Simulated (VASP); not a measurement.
Here is a VASP 6.6.1 calculation.

INCAR

```
PREC = Accurate
ENCUT = 400
EDIFF = 1E-8
ISMEAR = -1
SIGMA = 0.03
LREAL = False
LASPH = True
NELM = 120
ALGO = Normal
ISIF = 2
LWAVE = False
LCHARG = False
LDIPOL = True
IDIPOL = 3
DIPOL = 0.5 0.5 0.500
GGA = PE
LEFG = True
NBANDS = 12
GGA_COMPAT = False
NELMDL = -8
```

KPOINTS

```
regular mesh
0
Gamma
  15 15 1
```

File POSCAR:

```
Ti
1.0
    2.6654937221      0.0000000000      0.0000000000
   -1.3327468611      2.3083852770      0.0000000000
    0.0000000000      0.0000000000     16.0000000000
Ti
1
Direct
    0.0000000000      0.0000000000      0.5000000000
```

Potentials or basis: VASP PAW PBE potentials, release 64 (Ti_sv).

Command:

```sh
$ cat potpaw_PBE.64/Ti_sv/POTCAR > POTCAR
$ mpirun -np 1 vasp_std > vasp.out
```

(1) Estimate the band gap on the k mesh.

## Answers

(1) zero (bands 6 and 7 overlap by 0.55 eV).

Caveat: without QUAD_EFG the Cq values of the log hold for a quadrupole moment of 1 mb, not for the nuclei.

The VASP run behind this took 23 s of wall time on one MPI rank of Intel Xeon 8481C. The host was shared, so the time is rough.
